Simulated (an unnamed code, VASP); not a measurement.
**One calculation of MnPt2, two programs**

```xyz
3
Lattice="2.8584 0.0000 0.0000 -1.4292 2.4755 0.0000 0.0000 0.0000 6.5325" Properties=species:S:1:pos:R:3 pbc="T T T"
Pt    1.4292    0.8252    2.0656
Pt    0.0000    1.6503    4.4669
Mn    0.0000    0.0000    0.0000
```

Alike in both runs: task single point; functional PBEsol; k mesh 9 × 9 × 4; occupations fermi-dirac, width 0.05 eV; collinear spin; fixed moment 1 μB.

|  | VASP | unnamed code |
| --- | --- | --- |
| version | VASP 6.6.1 | unnamed code |
| potentials or method | VASP PAW PBE potentials, release 64 (Pt, Mn_pv) | unnamed-code PAW |
| plane-wave cutoff (eV) | 520 | 420 |
| valence electrons in the cell | 33 | 51 |

VASP gave:

```
pressure (GPa)                                                : -23.2
traceless stress, the component that is largest in VASP (GPa) : 6.46
rms of the force components (eV/Å)                            : 0.138
net moment per atom (μB)                                      : 0.33
size of the moment on the site where the two differ most (μB) : 0.20
```

**Question.** What did the unnamed code give for the same quantities?

**Answer.** Pressure (GPa): -23.0; traceless stress, the component that is largest in VASP (GPa): 6.44; rms of the force components (eV/Å): 0.143; net moment per atom (μB): 0.33; size of the moment on the site where the two differ most (μB): 0.18.

VASP's potentials were made for PBE, not for PBEsol. Site moments also hang on the region over which each program counts them. Atom by atom the forces differ by 0.005 eV/Å (rms over components). VASP's potentials hold 33 valence electrons a cell and the unnamed code's 51, so a difference there can come from the potentials and not from the codes.

Neither program's run includes spin-orbit coupling.

How long it took:

|  | VASP | unnamed code |
| --- | --- | --- |
| wall time | not given | 12 s |
| run on | 1 core | 2 threads |
| processor | Intel Xeon 6975P-C (Granite Rapids) | Intel Xeon at 2.5 GHz (Skylake/Cascade Lake) |
| launch command | `mpirun -np 1 vasp_std > vasp.out` | `dft run input.yaml --threads 2 --pin off --max-ram 5632MiB --backend cpu --events-out ev --progress --plain --runs-dir out` |

Each run was timed once on a host shared with other jobs, which can slow it. A time includes anything else that the run computed. The unnamed code was a development build. These times show the scale of the cost.
